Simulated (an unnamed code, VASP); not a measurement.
**One calculation of Nb2Te6Mo, two programs**

The input INCAR:

```
SYSTEM = Nb2Te6Mo
PREC = Accurate
ENCUT = 600
EDIFF = 1E-6
ISMEAR = 0
SIGMA = 0.1
LREAL = .FALSE.
LASPH = .TRUE.
NELM = 100
ALGO = Normal
ISIF = 3
LWAVE = .FALSE.
LCHARG = .FALSE.
GGA = PE
IBRION = 2
NSW = 90
EDIFFG = -0.04
```

File KPOINTS:

```
regular mesh
0
G
  6 6 1
  0 0 0
```

The input POSCAR:

```
Nb2Te6Mo
1.0
    3.7237674800      0.0000000000      0.0000000000
   -1.8618837400      3.2248772400      0.0000000000
    0.0000000000      0.0000000000     21.4638403000
Nb Te Mo
2 6 1
Direct
    0.0000000000      0.0000000000      0.3333333300
    0.0000000000      0.0000000000      0.6666666700
    0.6666666700      0.3333333300      0.2485440800
    0.6666666700      0.3333333300      0.5818774100
    0.6666666700      0.3333333300      0.9152107400
    0.3333333300      0.6666666700      0.0847892600
    0.3333333300      0.6666666700      0.4181225900
    0.3333333300      0.6666666700      0.7514559200
    0.0000000000      0.0000000000      0.0000000000
```

Input for the unnamed code:

```yaml
crystal:
  lattice:
    - [3.72376748, 0.0, 0.0]
    - [-1.86188374, 3.22487724, 0.0]
    - [0.0, 0.0, 21.4638403]
  atoms:
    - { symbol: Nb, position: [0.0, 0.0, 0.33333333] }
    - { symbol: Nb, position: [0.0, 0.0, 0.66666667] }
    - { symbol: Te, position: [0.66666667, 0.33333333, 0.24854408] }
    - { symbol: Te, position: [0.66666667, 0.33333333, 0.58187741] }
    - { symbol: Te, position: [0.66666667, 0.33333333, 0.91521074] }
    - { symbol: Te, position: [0.33333333, 0.66666667, 0.08478926] }
    - { symbol: Te, position: [0.33333333, 0.66666667, 0.41812259] }
    - { symbol: Te, position: [0.33333333, 0.66666667, 0.75145592] }
    - { symbol: Mo, position: [0.0, 0.0, 0.0] }
basis:
  ecutwfc: 420
kpoints:
  mp_grid: { grid: [6, 6, 1] }
hamiltonian:
  xc: pbe
scf:
  occupations: { method: gaussian, width: 0.1 }
  lower_state_search: "off"
output:
  forces: true
  stress: true
  eigenvalues: true
relax:
  adjacent_minimum: "off"
  f_tol: 0.04
  max_steps: 70
  cell: { stress_tol: 0.4 }
```

Alike in both runs: task relaxation of cell and atoms; functional PBE; k mesh 6 × 6 × 1; occupations gaussian, width 0.1 eV; no spin polarisation.

|  | VASP | unnamed code |
| --- | --- | --- |
| version | VASP 6.6.1 | unnamed code |
| potentials or method | VASP PAW PBE potentials, release 64 (Nb_sv, Te, Mo_sv) | scalar-relativistic, plane waves, PAW |
| plane-wave cutoff (eV) | 600 | 420 |
| valence electrons in the cell | 76 | 136 |

The unnamed code gave:

```
gap on the k mesh at the Fermi level, each at its own relaxed structure (eV)  : none
relaxed volume (Å³/atom)                                                      : 28.75
relaxed length of the cell vector where the two differ most in proportion (Å) : 22.822
```

Question: Estimate VASP's values.

Answer: gap on the k mesh at the Fermi level, each at its own relaxed structure (eV): none; relaxed volume (Å³/atom): 28.14; relaxed length of the cell vector where the two differ most in proportion (Å): 22.354.

A gap of «none» marks a metal or a gap that the smearing closes. VASP's potentials hold 76 valence electrons a cell and the unnamed code's 136, so a difference there can come from the potentials and not from the codes.

Neither program's run includes spin-orbit coupling.

How long it took:

|  | unnamed code | VASP |
| --- | --- | --- |
| wall time | 151 s | not given |
| run on | 1 thread | 1 core |
| processor | Intel Xeon at 2.5 GHz (Skylake/Cascade Lake) | Intel Xeon Platinum 8375C (Ice Lake) |
| launch command | `dft run input.yaml --threads 1 --pin off --max-ram 2560MiB --backend cpu --events-out ev --progress --plain --runs-dir out` | `mpirun -np 1 vasp_std > vasp.out` |

Each run was timed once on a shared host, so it is rough. The unnamed code's time covers its whole relaxation, of 7 steps. The unnamed code was a development build.
